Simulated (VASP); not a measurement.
# CuO (P1) in VASP: notebook

The runs below take CuO through single point, with RPBE, PBEsol, BLYP, PBE.

Everything below comes from runs of VASP 6.6.1. Logs are shortened: lines on timing, memory, paths and dates and some standing lists are left out, and cuts for length are marked.

### 1 The cell of the first run

The typed cell holds 2 atoms: a = 3.052 Å, b = 3.052 Å, c = 3.052 Å, α = 60.00°, β = 60.00°, γ = 60.00°.

### 2 Single point, RPBE

Contents of INCAR:

```
SYSTEM = CuO
  ALGO = Normal
  EDIFF = 1E-6
  ENCUT = 820
  GGA = RP
  GGA_COMPAT = .FALSE.
  ISIF = 2
  ISMEAR = -1
  LASPH = .TRUE.
  LCHARG = .TRUE.
  LELF = .TRUE.
  LREAL = .FALSE.
  LVHAR = .TRUE.
  LWAVE = .FALSE.
  NBANDS = 20
  NELM = 120
  PREC = Accurate
  SIGMA = 0.05
```

Contents of KPOINTS:

```
k-points
0
G
  11 11 11
  0 0 0
```

Contents of POSCAR:

```
CuO
1.0
    0.0000000000      2.1580717154      2.1580717154
    2.1580717154      0.0000000000      2.1580717154
    2.1580717154      2.1580717154      0.0000000000
Cu O
1 1
Direct
    0.0294977200      0.0281008700      0.9080259900
    0.4705022800      0.4718991300      0.5919740100
```

Potentials or basis: VASP PAW PBE potentials, release 64 (Cu_sv_GW, O).

The run is started by

```
> cat potpaw_PBE.64/Cu_sv_GW/POTCAR potpaw_PBE.64/O/POTCAR > POTCAR
> mpirun -np 1 vasp_std > vasp.out
```

OUTCAR:

```text
SYSTEM = CuO
   EDIFF = 1E-6
   ENCUT = 820
   GGA = RP
   ISIF = 2
   ISMEAR = -1
   LASPH = .TRUE.
   LREAL = .FALSE.
   NELM = 120
   PREC = Accurate

 ion  position               nearest neighbor table
   1  0.029  0.028  0.908-   2 1.92   2 1.92   2 1.95
   2  0.471  0.472  0.592-   1 1.92   1 1.92   1 1.95

  LATTYP: Found a face centered cubic cell.
 ALAT       =     4.3161434308

  Lattice vectors:

 A1 = (   0.0000000000,   2.1580717154,   2.1580717154)
 A2 = (   2.1580717154,   0.0000000000,   2.1580717154)
 A3 = (   2.1580717154,   2.1580717154,   0.0000000000)

Analysis of symmetry for initial positions (statically):
=====================================================================
 Subroutine PRICEL returns:
 Original cell was already a primitive cell.

 Routine SETGRP: Setting up the symmetry group for a
 face centered cubic supercell.

 Subroutine GETGRP returns: Found  1 space group operations
 (whereof  1 operations were pure point group operations)
 out of a pool of 48 trial point group operations.

The static configuration has the point symmetry C_1 .

Analysis of symmetry for dynamics (positions and initial velocities):
=====================================================================
 Subroutine PRICEL returns:
 Original cell was already a primitive cell.

 Routine SETGRP: Setting up the symmetry group for a
 face centered cubic supercell.

 Subroutine GETGRP returns: Found  1 space group operations
 (whereof  1 operations were pure point group operations)
 out of a pool of 48 trial point group operations.

The dynamic configuration has the point symmetry C_1 .

 Subroutine INISYM returns: Found  1 space group operations
 (whereof  1 operations are pure point group operations),
 and found     1 'primitive' translations

----------------------------------------------------------------------------------------

                                     Primitive cell

  volume of cell :      20.1015

  direct lattice vectors                    reciprocal lattice vectors
     0.000000000  2.158071715  2.158071715    -0.231688315  0.231688315  0.231688315
     2.158071715  0.000000000  2.158071715     0.231688315 -0.231688315  0.231688315
     2.158071715  2.158071715  0.000000000     0.231688315  0.231688315 -0.231688315

  length of vectors
     3.051974288  3.051974288  3.051974288     0.401295934  0.401295934  0.401295934

  position of ions in fractional coordinates (direct lattice)
     0.029497720  0.028100870  0.908025990
     0.470502280  0.471899130  0.591974010

  ion indices of the primitive-cell ions
   primitive index   ion index
                 1           1
                 2           2

----------------------------------------------------------------------------------------

 KPOINTS: k-points

Automatic generation of k-mesh.
 Grid dimensions read from file:
 generate k-points for:   11   11   11

 Generating k-lattice:

  Cartesian coordinates                     Fractional coordinates (reciprocal lattice)
    -0.021062574  0.021062574  0.021062574     0.090909091  0.000000000  0.000000000
     0.021062574 -0.021062574  0.021062574     0.000000000  0.090909091  0.000000000
     0.021062574  0.021062574 -0.021062574     0.000000000  0.000000000  0.090909091

  Length of vectors
     0.036481449  0.036481449  0.036481449

  Shift w.r.t. Gamma in fractional coordinates (k-lattice)
     0.000000000  0.000000000  0.000000000

 Subroutine IBZKPT returns following result:
 ===========================================

 Found    666 irreducible k-points:

 Following reciprocal coordinates:
            Coordinates               Weight
  0.000000  0.000000  0.000000      1.000000
  0.090909  0.000000  0.000000      2.000000
  0.000000  0.090909  0.000000      2.000000
  0.000000  0.000000  0.090909      2.000000
  0.090909  0.090909  0.090909      2.000000
  0.181818  0.000000  0.000000      2.000000
[... 16 lines left out ...]
  0.000000  0.090909  0.090909      2.000000
  0.090909  0.000000  0.090909      2.000000
 [... further k-points ...]
   k-points           NKPTS =    666   k-points in BZ     NKDIM =    666   number of bands    NBANDS=     20
   number of dos      NEDOS =    301   number of ions     NIONS =      2
   total plane-waves  NPLWV =  27000
   dimension x,y,z NGX =    30 NGY =   30 NGZ =   30
   dimension x,y,z NGXF=    60 NGYF=   60 NGZF=   60
   ions per type =               1   1
   NGX,Y,Z   is equivalent  to a cutoff of  16.34, 16.34, 16.34 a.u.
   NGXF,Y,Z  is equivalent  to a cutoff of  32.68, 32.68, 32.68 a.u.
 SYSTEM =  CuO
   PREC   = accura    normal or accurate (medium, high low for compatibility)
   ISTART =      0    job   : 0-new  1-cont  2-samecut
   ICHARG =      2    charge: 1-file 2-atom 10-const
   ISPIN  =      1    spin polarized calculation?
   LNONCOLLINEAR =      F non collinear calculations
   LSORBIT =      F    spin-orbit coupling
   LASPH  =      T    aspherical Exc in radial PAW
[... 35 lines left out ...]
  volume of cell :       20.10
 maximum number of plane-waves:      1082
 NGX is ok and might be reduce to    30

 number of electron      25.0000000 magnetization

 Free energy of the ion-electron system (eV)
  ---------------------------------------------------
  ext. energy  EPLUGINS =         0.00000000
  ---------------------------------------------------
  free energy    TOTEN  =        -8.39454100 eV

  energy without entropy =       -8.37169401  energy(sigma->0) =       -8.38311751

 E-fermi :   5.6016     XC(G=0): -12.1617

 val. band max:        5.5935721569   @ k =  -0.1818   0.0909  -0.0909
 cond. band min:       5.6037492976   @ k =   0.0000   0.1818   0.0909
 fundamental gap:      0.0101771407
 Fermi energy:         5.6016218172

 k-point     1 :       0.0000    0.0000    0.0000
  band No.  band energies     occupation
      1    -106.6778      2.00000
      2     -64.0361      2.00000
      3     -64.0170      2.00000
      4     -63.8890      2.00000
      5     -13.7373      2.00000
      6       1.3438      2.00000
[... 12 lines left out ...]
     19      26.8225      0.00000
     20      26.8738      0.00000

 k-point     2 :       0.0909    0.0000    0.0000
  band No.  band energies     occupation
      1    -106.6776      2.00000
      2     -64.0366      2.00000
      3     -64.0173      2.00000
      4     -63.8891      2.00000
      5     -13.6643      2.00000
      6       1.0443      2.00000
[... 12 lines left out ...]
     19      26.2992      0.00000
     20      26.8767      0.00000

 k-point     3 :       0.0000    0.0909    0.0000
  band No.  band energies     occupation
      1    -106.6776      2.00000
      2     -64.0367      2.00000
      3     -64.0172      2.00000
      4     -63.8891      2.00000
      5     -13.6643      2.00000
      6       1.0376      2.00000
[... 12 lines left out ...]
     19      26.3073      0.00000
     20      26.8704      0.00000

 k-point     4 :       0.0000    0.0000    0.0909
  band No.  band energies     occupation
      1    -106.6776      2.00000
      2     -64.0362      2.00000
      3     -64.0171      2.00000
      4     -63.8897      2.00000
      5     -13.6656      2.00000
      6       1.2505      2.00000
[... 12 lines left out ...]
     19      26.3490      0.00000
     20      26.3946      0.00000

 k-point     5 :       0.0909    0.0909    0.0909
  band No.  band energies     occupation
      1    -106.6776      2.00000
      2     -64.0362      2.00000
      3     -64.0177      2.00000
      4     -63.8891      2.00000
      5     -13.6644      2.00000
      6       1.0736      2.00000
[... 12 lines left out ...]
     19      26.2682      0.00000
     20      26.8981      0.00000
[... 353 lines left out ...]
      6      -1.4002      2.00000
[... 12 lines left out ...]
     19      29.3444      0.00000
     20      29.5022      0.00000

 k-point    22 :       0.0909    0.0909    0.0000
  band No.  band energies     occupation
      1    -106.6776      2.00000
      2     -64.0364      2.00000
      3     -64.0176      2.00000
      4     -63.8894      2.00000
      5     -13.6414      2.00000
      6       1.0357      2.00000
[... 12 lines left out ...]
     19      26.8374      0.00000
     20      28.0433      0.00000

 k-point    23 :       0.0000    0.0909    0.0909
  band No.  band energies     occupation
      1    -106.6776      2.00000
      2     -64.0367      2.00000
      3     -64.0173      2.00000
      4     -63.8894      2.00000
      5     -13.6411      2.00000
      6       0.9888      2.00000
[... 12 lines left out ...]
     19      26.8186      0.00000
     20      28.0720      0.00000

 k-point    24 :       0.0909    0.0000    0.0909
  band No.  band energies     occupation
      1    -106.6776      2.00000
      2     -64.0366      2.00000
      3     -64.0174      2.00000
      4     -63.8894      2.00000
      5     -13.6412      2.00000
      6       0.9986      2.00000
[... 12 lines left out ...]
     19      26.8224      0.00000
     20      28.0769      0.00000

 [... further k-points ...]

------------------------ aborting loop because EDIFF is reached ----------------------------------------

  FORCE on cell =-STRESS in cart. coord.  units (eV):
  Direction    XX          YY          ZZ          XY          YZ          ZX
  --------------------------------------------------------------------------------------
  -------------------------------------------------------------------------------------
  Total        1.5270535      1.4416582      1.1710687     -0.3589207      0.2713452      0.2899907
  in kB      121.7130709    114.9066768     93.3394748    -28.6076049     21.6274395     23.1135716
  external PRESSURE =     109.9864075 kB  Pullay stress =       0.0000000 kB

 VOLUME and BASIS-vectors are now :
 -----------------------------------------------------------------------------
  energy-cutoff  :      820.00
  volume of cell :       20.10
      direct lattice vectors                 reciprocal lattice vectors
     0.000000000  2.158071715  2.158071715    -0.231688315  0.231688315  0.231688315
     2.158071715  0.000000000  2.158071715     0.231688315 -0.231688315  0.231688315
     2.158071715  2.158071715  0.000000000     0.231688315  0.231688315 -0.231688315

 POSITION                                       TOTAL-FORCE (eV/Angst)
 -----------------------------------------------------------------------------------
      2.02023      2.02324      0.12430         0.438154      0.393172     -0.259084
      2.29591      2.29290      2.03377        -0.438154     -0.393172      0.259084
 -----------------------------------------------------------------------------------
    total drift:                               -0.000671     -0.000593      0.001192

  FREE ENERGIE OF THE ION-ELECTRON SYSTEM (eV)
  ---------------------------------------------------
  free  energy   TOTEN  =        -8.3945409975 eV

  energy  without entropy=       -8.3716940143  energy(sigma->0) =       -8.38311751
```

Wall time 11 min (1 thread of Intel Xeon Platinum 8259CL at 2.50GHz (Skylake/Cascade Lake), shared host); peak memory 0.69 GiB.

What came out:

```yaml
Free_energy: -8.3945 eV
Pressure: 11.0 GPa
Largest_force: 0.643 eV/Å
Band_gap_on_the_k_mesh: zero (an odd number of electrons rules out a gap without spin polarisation)
```

Forces in eV/Å, atoms in the order of the input:
```
Cu   0.438  0.393 -0.259
O   -0.438 -0.393  0.259
```

Stress tensor (GPa, compression positive):
```
12.17 -2.86  2.31
-2.86 11.49  2.16
 2.31  2.16  9.33
```

Levels at points of the mesh, in eV from the Fermi level:
| k point | band 10 | band 11 | band 12 | band 13 | band 14 | band 15 | band 16 | band 17 |
| --- | --- | --- | --- | --- | --- | --- | --- | --- |
| (0.00, 0.00, 0.00) | -2.28 | -0.50 | -0.20 | -0.17 | 1.29 | 16.68 | 17.72 | 17.84 |

Caveat: the cell stands under pressure; the PAW data sets were made with another functional, which shifts forces and pressure a little; an odd number of electrons without spin polarisation forces a metal; a magnetic or distorted state may lie lower; semilocal functionals often make such compounds metallic where correlation or magnetic order opens a gap, which also shifts bond lengths. With open d or f shells a metallic result of RPBE can be an artefact of self-interaction; +U or a hybrid may open a gap.

### 3 Single point, PBEsol

This run uses another cell than the first one, of 8.91 Å³/atom.

Contents of INCAR:

```
  ALGO = Normal
  EDIFF = 1E-7
  ENCUT = 520
  GGA = PS
  ISIF = 2
  ISMEAR = -1
  LASPH = True
  LCHARG = False
  LREAL = False
  LWAVE = False
  NBANDS = 16
  NELM = 60
  PREC = Accurate
  SIGMA = 0.05
```

Contents of KPOINTS:

```
k-points
0
Gamma
  11 11 11
```

Contents of POSCAR:

```
CuO
1.0
    0.0000000000      2.0733527743      2.0733527743
    2.0733527743      0.0000000000      2.0733527743
    2.0733527743      2.0733527743      0.0000000000
Cu O
1 1
Direct
    0.0294977200      0.0281008700      0.9080259900
    0.4705022800      0.4718991300      0.5919740100
```

Potentials or basis: VASP PAW PBE potentials, release 64 (Cu, O).

The run is started by

```
> cat potpaw_PBE.64/Cu/POTCAR potpaw_PBE.64/O/POTCAR > POTCAR
> mpirun -np 1 vasp_std > vasp.out
```

It took 1.9 min on 1 thread of Intel Xeon Platinum 8375C at 2.90GHz (Ice Lake), shared host; peak memory 0.3 GiB.

The run converged. Its results:

```
Free energy            : -9.9515 eV
Pressure               : 25.5 GPa
Largest force          : 1.355 eV/Å
Band gap on the k mesh : zero (an odd number of electrons rules out a gap without spin polarisation)
```

Forces in eV/Å, atoms in the order of the input:
```
Cu   0.893  0.821 -0.604
O   -0.893 -0.821  0.604
```

Stress tensor (GPa, compression positive):
```
27.45 -6.36  5.37
-6.36 26.34  5.11
 5.37  5.11 22.81
```

Levels at points of the mesh, in eV from the Fermi level:
| k point | band 7 | band 8 | band 9 | band 10 | band 11 | band 12 |
| --- | --- | --- | --- | --- | --- | --- |
| (0.00, 0.00, 0.00) | -0.58 | -0.27 | -0.24 | 1.67 | 17.00 | 18.44 |

Caveat: the cell stands under pressure; the PAW data sets were made with another functional, which shifts forces and pressure a little; an odd number of electrons without spin polarisation forces a metal; a magnetic or distorted state may lie lower; semilocal functionals often make such compounds metallic where correlation or magnetic order opens a gap, which also shifts bond lengths.

### 4 Single point, BLYP

This run uses another cell than the first one, of 8.91 Å³/atom.

Contents of INCAR:

```
PREC = Accurate
ENCUT = 520
EDIFF = 1E-6
ISMEAR = -1
SIGMA = 0.05
LREAL = F
LASPH = T
NELM = 60
ALGO = Normal
ISIF = 2
LWAVE = F
LCHARG = F
GGA = B5
ALDAX = 1.0
AGGAX = 1.0
AGGAC = 1.0
ALDAC = 0.0
NBANDS = 16
```

Contents of KPOINTS:

```
regular mesh
0
Gamma
  11 11 11
```

POSCAR is that of step 3.

The run is started by

```
> cat potpaw_PBE.64/Cu/POTCAR potpaw_PBE.64/O/POTCAR > POTCAR
> mpirun -np 1 vasp_std > vasp.out
```

It took 2 min on 1 thread of Intel Xeon Platinum 8375C at 2.90GHz (Ice Lake), shared host; peak memory 0.3 GiB.

Results (log left out):

| Property | Result |
| --- | --- |
| Free energy | -7.9959 eV |
| Pressure | 45.1 GPa |
| Largest force | 1.629 eV/Å |
| Band gap on the k mesh | zero (an odd number of electrons rules out a gap without spin polarisation) |

Forces on the atoms (eV/Å):
```
Cu   1.065  0.985 -0.741
O   -1.065 -0.985  0.741
```

Stress tensor (GPa, compression positive):
```
47.19 -7.44  6.34
-7.44 45.99  6.05
 6.34  6.05 42.16
```

Levels at points of the mesh, in eV from the Fermi level:
```tsv
k point	band 6	band 7	band 8	band 9	band 10	band 11	band 12	band 13
(0.00, 0.00, 0.00)	-2.71	-0.60	-0.27	-0.23	1.99	17.55	18.83	18.95
```

Caveat: the stress differs along the axes, from 42 to 47 GPa; the PAW data sets were made with another functional, which shifts forces and pressure a little; an odd number of electrons without spin polarisation forces a metal; a magnetic or distorted state may lie lower; semilocal functionals often make such compounds metallic where correlation or magnetic order opens a gap, which also shifts bond lengths. With open d or f shells a metallic result of BLYP can be an artefact of self-interaction; +U or a hybrid may open a gap.

### 5 Single point, PBE

This run uses another cell than the first one, of 8.91 Å³/atom.

Contents of INCAR:

```
ALGO = Normal ; EDIFF = 1E-6
ENCUT = 520 ; GGA = PE
ISIF = 2 ; ISMEAR = -1
LASPH = True ; LCHARG = True
LELF = True ; LREAL = False
LVHAR = True ; LWAVE = False
NBANDS = 16 ; NELM = 100
PREC = Accurate ; SIGMA = 0.05
```

Contents of KPOINTS:

```
k-points
0
Gamma
  11 11 11
```

POSCAR is that of step 4.

The run is started by

```
> cat potpaw_PBE.64/Cu/POTCAR potpaw_PBE.64/O/POTCAR > POTCAR
> mpirun -np 1 vasp_std > vasp.out
```

Run time: 1.8 min. Hardware: 1 thread of Intel Xeon Platinum 8375C at 2.90GHz (Ice Lake), shared host; peak memory 0.3 GiB.

Results (log left out):

```
Free energy            : -8.9202 eV
Pressure               : 35.9 GPa
Largest force          : 1.529 eV/Å
Band gap on the k mesh : zero (an odd number of electrons rules out a gap without spin polarisation)
```

Forces in eV/Å, atoms in the order of the input:
```
Cu   1.000  0.925 -0.694
O   -1.000 -0.925  0.694
```

Stress tensor (GPa, compression positive):
```
37.89 -7.12  6.06
-7.12 36.75  5.78
 6.06  5.78 33.09
```

Levels at points of the mesh, in eV from the Fermi level:
```tsv
k point	band 6	band 7	band 8	band 9	band 10	band 11	band 12	band 13
(0.00, 0.00, 0.00)	-2.69	-0.59	-0.27	-0.23	1.74	17.18	18.59	18.70
```

Caveat: the cell stands under pressure; an odd number of electrons without spin polarisation forces a metal; a magnetic or distorted state may lie lower; semilocal functionals often make such compounds metallic where correlation or magnetic order opens a gap, which also shifts bond lengths. With open d or f shells a metallic result of PBE can be an artefact of self-interaction; +U or a hybrid may open a gap.

### 6 Summary

| level | potentials or basis | cell | cutoff (eV) | gap on the mesh (eV) | pressure (GPa) | largest force (eV/Å) |
| --- | --- | --- | --- | --- | --- | --- |
| RPBE | VASP PAW PBE potentials, release 64 (Cu_sv_GW, O) | a = 3.052 Å, angles 60.0°, 2 atoms | 820 | none | 11.0 | 0.64 |
| PBEsol | VASP PAW PBE potentials, release 64 (Cu, O) | a = 2.932 Å, angles 60.0°, 2 atoms | 520 | none | 25.5 | 1.36 |
| BLYP | VASP PAW PBE potentials, release 64 (Cu, O) | a = 2.932 Å, angles 60.0°, 2 atoms | 520 | none | 45.1 | 1.63 |
| PBE | VASP PAW PBE potentials, release 64 (Cu, O) | a = 2.932 Å, angles 60.0°, 2 atoms | 520 | none | 35.9 | 1.53 |

Alike in all rows: task single point; no spin polarisation; k mesh 11 × 11 × 11; smearing fermi-dirac 0.05 eV.

Caveats: an odd number of electrons without spin polarisation forces a metal; a magnetic or distorted state may lie lower; semilocal functionals often make such compounds metallic where correlation or magnetic order opens a gap, which also shifts bond lengths; the cell stands under pressure (at least some runs); the PAW data sets were made with another functional, which shifts forces and pressure a little (at least some runs); the stress differs along the axes, from 42 to 47 GPa (at least some runs).

Total energies depend on the potentials used, so only differences within one code and one set of settings carry meaning.
